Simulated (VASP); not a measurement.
Wanted: the native input for a VASP 6.6.1 run.

- Task: single point
- Functional: LDA
- Potentials or basis: VASP PAW LDA potentials, release 64 (Na_pv)
- Cutoff: 500 eV
- k mesh: 5 × 5 × 5
- Occupations: fermi-dirac, width 0.1 eV
- Spin: no spin polarisation
- Dipole correction: no
- Further INCAR settings: ALGO = Normal; EDIFF = 1e-06; NBANDS = 18

The structure of Na lies in POSCAR:

```
Na
1.0
    4.9092270000      0.0000000000      0.0000000000
    0.0000000000      4.9092270000      0.0000000000
    0.0000000000      0.0000000000      4.9092270000
Na
3
Direct
    0.0000000000      0.5000000000      0.5000000000
    0.5000000000      0.0000000000      0.5000000000
    0.5000000000      0.5000000000      0.0000000000
```

This isn't the form of Na at room conditions, which is bcc.

One way to write it, as run:

INCAR

```
  PREC = Accurate
  ENCUT = 500
  EDIFF = 1E-6
  ISMEAR = -1
  SIGMA = 0.1
  LREAL = F
  LASPH = T
  NELM = 120
  ALGO = Normal
  ISIF = 2
  LWAVE = F
  LCHARG = F
  NBANDS = 18
  GGA_COMPAT = F
```

KPOINTS

```
regular mesh
0
Gamma
  5 5 5
```

Potentials or basis: VASP PAW LDA potentials, release 64 (Na_pv).

Launch:

```bash
$ cat potpaw_LDA.64/Na_pv/POTCAR > POTCAR
$ mpirun -np 1 vasp_std > vasp.out
```

Results of the run:

The pressure is -0.1 GPa. The band gap on the k mesh is zero (an odd number of electrons rules out a gap without spin polarisation).

Run time: 16 s on 1 thread of Intel Xeon 8259CL, with other jobs on the host, peak memory 0.17 GiB.
